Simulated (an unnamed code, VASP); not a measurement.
KI: VASP beside the unnamed code

```
K I
1.0
     0.00000    3.28071    3.28071
     3.28071    0.00000    3.28071
     3.28071    3.28071    0.00000
K I
1 1
Direct
  0.00000 0.00000 0.00000
  0.50000 0.50000 0.50000
```

Alike in both runs: task single point; functional PBE; k mesh 6 × 6 × 6; occupations gaussian, width 0.1 eV; no spin polarisation.

|  | VASP | unnamed code |
| --- | --- | --- |
| version | VASP 6.6.1 | unnamed code |
| potentials or method | VASP PAW PBE potentials, release 64 (K_sv, I) | scalar-relativistic, plane waves, PAW |
| plane-wave cutoff (eV) | 500 | 420 |
| valence electrons in the cell | 16 | 26 |

VASP gave:

```
gap on the k mesh at the Fermi level (eV) : 4.44
least direct gap on the mesh (eV)         : 4.56
pressure (GPa)                            : 5.6
```

Question: What did the unnamed code give for the same quantities?

Answer: gap on the k mesh at the Fermi level (eV): 4.45; least direct gap on the mesh (eV): 4.57; pressure (GPa): 5.5.

VASP's potentials hold 16 valence electrons a cell and the unnamed code's 26, so a difference there can come from the potentials and not from the codes.

Spin-orbit coupling is off throughout.
